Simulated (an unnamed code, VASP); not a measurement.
## Bi: VASP beside the unnamed code

```xyz
2
Lattice="4.0810 0.0000 0.0000 -2.0405 3.5342 0.0000 0.0000 0.0000 28.0000" Properties=species:S:1:pos:R:3 pbc="T T T"
Bi    0.0000    2.3562   14.5515
Bi    2.0405    1.1781   13.4485
```

Alike in both runs: task single point; functional LDA; k mesh 9 × 9 × 1; occupations gaussian, width 0.02 eV; no spin polarisation.

|  | VASP | unnamed code |
| --- | --- | --- |
| version | VASP 6.6.1 | unnamed code |
| potentials or method | VASP PAW LDA potentials, release 64 (Bi_d) | scalar-relativistic, plane waves, PAW |
| plane-wave cutoff (eV) | 520 | 420 |
| valence electrons in the cell | 30 | 30 |

The unnamed code gave:

```
gap on the k mesh at the Fermi level (eV)  : none
rms of the force components (eV/Å)         : 4.047
work function, face that differs most (eV) : 4.47
```

Q: What did VASP give for the same quantities?

A: gap on the k mesh at the Fermi level (eV): none; rms of the force components (eV/Å): 4.088; work function, face that differs most (eV): 4.48.

LDA's correlation is that of Perdew and Zunger in VASP and of Perdew and Wang (1992) in the unnamed code. Atom by atom the forces differ by 0.041 eV/Å (rms over components). A gap of «none» marks a metal or a gap that the smearing closes.

Neither program's run includes spin-orbit coupling.

Cost of the runs:

- unnamed code: 6.5 s of wall time on 1 thread of an Arm Neoverse V1, started by `dft run input.yaml --threads 1 --pin off --max-ram 3072MiB --backend cpu --events-out ev --progress --plain --runs-dir out`.

Each time is that of a single run on a shared host, so it is rough. A time includes anything else that the run computed. The unnamed code was a development build. These times show the scale of the cost.
